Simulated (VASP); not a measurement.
# HfS2 (P-3m1) in VASP: further runs, part 2 of 2

VASP 6.6.1. The steps go on from the part before.

### Step 3. Single point, PBE (atoms displaced along a vibrational mode, the cell strained)

INCAR

```
PREC     = Accurate       # precision mode
ENCUT    = 500            # plane-wave cutoff, eV
EDIFF    = 1E-6           # SCF threshold, eV
ISMEAR   = 0              # smearing method
SIGMA    = 0.05           # smearing width, eV
LREAL    = F              # projectors in reciprocal space
LASPH    = T              # aspherical terms in the spheres
NELM     = 120            # most SCF steps
ALGO     = Normal         # electronic algorithm
ISIF     = 2              # what is computed and relaxed
LWAVE    = F              # write WAVECAR
LCHARG   = F              # write CHGCAR
GGA      = PE             # functional
NBANDS   = 18             # bands
GGA_COMPAT= F
```

KPOINTS

```
Automatic mesh
0
Gamma
  9 9 4
```

POSCAR

```
HfS2
1.0
    3.7982573779      0.0000000000      0.0000000000
   -1.8991286890      3.2893873794      0.0000000000
    0.0000000000      0.0000000000      6.8420286659
Hf S
1 2
Direct
    0.0000000000      0.0000000000      0.0000000000
    0.6666666667      0.3333333333      0.7886160202
    0.3333333333      0.6666666667      0.2113839798
```

Potentials or basis: VASP PAW PBE potentials, release 64 (Hf_pv, S).

On the command line:

```sh
cat potpaw_PBE.64/Hf_pv/POTCAR potpaw_PBE.64/S/POTCAR > POTCAR
mpirun -np 1 vasp_std > vasp.out
```

OUTCAR:

```text
PREC = Accurate
   ENCUT = 500
   EDIFF = 1E-6
   ISMEAR = 0
   LREAL = F
   LASPH = T
   NELM = 120
   ISIF = 2
   GGA = PE

 ion  position               nearest neighbor table
   1  0.000  0.000  0.000-   2 2.63   3 2.63   2 2.63   3 2.63   2 2.63   3 2.63
   2  0.667  0.333  0.789-   1 2.63   1 2.63   1 2.63
   3  0.333  0.667  0.211-   1 2.63   1 2.63   1 2.63

  LATTYP: Found a hexagonal cell.
 ALAT       =     3.7982573779
 C/A-ratio  =     1.8013599357

  Lattice vectors:

 A1 = (   3.7982573779,   0.0000000000,   0.0000000000)
 A2 = (  -1.8991286890,   3.2893873794,   0.0000000000)
 A3 = (   0.0000000000,   0.0000000000,   6.8420286659)

Analysis of symmetry for initial positions (statically):
=====================================================================
 Subroutine PRICEL returns:
 Original cell was already a primitive cell.

 Routine SETGRP: Setting up the symmetry group for a
 hexagonal supercell.

 Subroutine GETGRP returns: Found 12 space group operations
 (whereof 12 operations were pure point group operations)
 out of a pool of 24 trial point group operations.

The static configuration has the point symmetry D_3d.

Analysis of symmetry for dynamics (positions and initial velocities):
=====================================================================
 Subroutine PRICEL returns:
 Original cell was already a primitive cell.

 Routine SETGRP: Setting up the symmetry group for a
 hexagonal supercell.

 Subroutine GETGRP returns: Found 12 space group operations
 (whereof 12 operations were pure point group operations)
 out of a pool of 24 trial point group operations.

The dynamic configuration has the point symmetry D_3d.

 Subroutine INISYM returns: Found 12 space group operations
 (whereof 12 operations are pure point group operations),
 and found     1 'primitive' translations

[... 115 lines left out ...]
     AMIX     =   0.40;   BMIX     =  1.00
     AMIX_MAG =   1.60;   BMIX_MAG =  1.00
  volume/ion in A,a.u.               =      28.49       192.29
  Fermi-wavevector in a.u.,A,eV,Ry     =   1.041328  1.967825 14.753673  1.084364
  Thomas-Fermi vector in A             =   2.175944
   LORBIT       =      0    0 simple, 1 ext, 2 COOP (PROOUT), +10 PAW based schemes
   GGA     = PE    functional components
   LHFCALC =     F    Hartree Fock is set to
   AEXX    =    0.0000 exact exchange contribution
   IVDW    =     0    specifies the selected vdW correction
   LEPSILON=     F    determine dielectric tensor
   LRPA    =     F    only Hartree local field effects (RPA)
 non-spin polarized calculation
 Gauss-broadening in eV      SIGMA  =   0.05
  energy-cutoff  :      500.00
  volume of cell :       85.48
 maximum number of plane-waves:      2188
   NGX = 13   NGY = 13   NGZ = 25

 number of electron      21.9999999 magnetization

 Free energy of the ion-electron system (eV)
  ---------------------------------------------------
  ext. energy  EPLUGINS =         0.00000000
  ---------------------------------------------------
  free energy    TOTEN  =       -22.76447732 eV

  energy without entropy =      -22.76447732  energy(sigma->0) =      -22.76447732

 E-fermi :   1.3365     XC(G=0):  -8.3337

 val. band max:        1.0415842963   @ k =   0.0000   0.0000   0.0000
 cond. band min:       2.5695320668   @ k =   0.4444   0.0000   0.5000
 fundamental gap:      1.5279477705
 Fermi energy:         1.3365463404

 k-point     1 :       0.0000    0.0000    0.0000
  band No.  band energies     occupation
      1     -29.8648      2.00000
      2     -29.7665      2.00000
      3     -29.7665      2.00000
      4     -11.2220      2.00000
      5      -9.9725      2.00000
      6      -2.5955      2.00000
[... 481 lines left out ...]
      5     -10.0458      2.00000
      6      -2.1995      2.00000
[... 10 lines left out ...]
     17       8.2958      0.00000
     18       9.0323      0.00000

 [... further k-points ...]

------------------------ aborting loop because EDIFF is reached ----------------------------------------

  FORCE on cell =-STRESS in cart. coord.  units (eV):
  Direction    XX          YY          ZZ          XY          YZ          ZX
  --------------------------------------------------------------------------------------
  -------------------------------------------------------------------------------------
  Total       -3.9199519     -3.9199519     -2.1394070      0.0000000      0.0000000      0.0000000
  in kB      -73.4694894    -73.4694894    -40.0977211      0.0000000      0.0000000      0.0000000
  external PRESSURE =     -62.3455666 kB  Pullay stress =       0.0000000 kB

 VOLUME and BASIS-vectors are now :
 -----------------------------------------------------------------------------
  energy-cutoff  :      500.00
  volume of cell :       85.48
      direct lattice vectors                 reciprocal lattice vectors
     3.798257378  0.000000000  0.000000000     0.263278630  0.152003988  0.000000000
    -1.899128689  3.289387379  0.000000000     0.000000000  0.304007976  0.000000000
     0.000000000  0.000000000  6.842028666     0.000000000  0.000000000  0.146155482

 POSITION                                       TOTAL-FORCE (eV/Angst)
 -----------------------------------------------------------------------------------
      0.00000      0.00000      0.00000        -0.000000      0.000000      0.000000
      1.89913      1.09646      5.39573         0.000000     -0.000000      0.732259
     -0.00000      2.19292      1.44630        -0.000000      0.000000     -0.732259
 -----------------------------------------------------------------------------------
    total drift:                               -0.000000     -0.000000      0.000000

  FREE ENERGIE OF THE ION-ELECTRON SYSTEM (eV)
  ---------------------------------------------------
  free  energy   TOTEN  =       -22.7644773151 eV

  energy  without entropy=      -22.7644773151  energy(sigma->0) =      -22.76447732
```

It took 23 s on 1 thread of Intel Xeon 6975P-C (Granite Rapids), shared host; peak memory 0.22 GiB.

What came out:

```yaml
Free_energy: -22.7645 eV
Pressure: -6.2 GPa
Largest_force: 0.732 eV/Å
Band_gap_on_the_k_mesh: 1.53 eV (least direct gap 2.03 eV)
```

Forces on the atoms (eV/Å):
```
Hf   0.000  0.000  0.000
S    0.000  0.000  0.732
S    0.000  0.000 -0.732
```

Levels at points of the mesh, in eV from the valence-band top:
| k point | band 7 | band 8 | band 9 | band 10 | band 11 | band 12 | band 13 | band 14 | band 15 | band 16 |
| --- | --- | --- | --- | --- | --- | --- | --- | --- | --- | --- |
| (0.00, 0.00, 0.00) | -2.37 | -2.37 | -0.17 | 0.00 | 0.00 | 2.11 | 2.11 | 2.75 | 4.97 | 5.47 |
| (0.00, 0.00, 0.50) | -2.36 | -2.36 | -0.84 | -0.02 | -0.02 | 2.10 | 2.10 | 2.83 | 5.55 | 5.55 |

Caveat: the cell differs from its parent crystal (atoms displaced along a vibrational mode, the cell strained); the cell stands under tension; spin-orbit coupling is left out, which moves the levels of the heavy elements; an odd mesh through Γ misses points on the zone boundary, where band edges can lie; this functional lacks dispersion, which binds the layers, so the pressure and a relaxed spacing across them are unreliable.
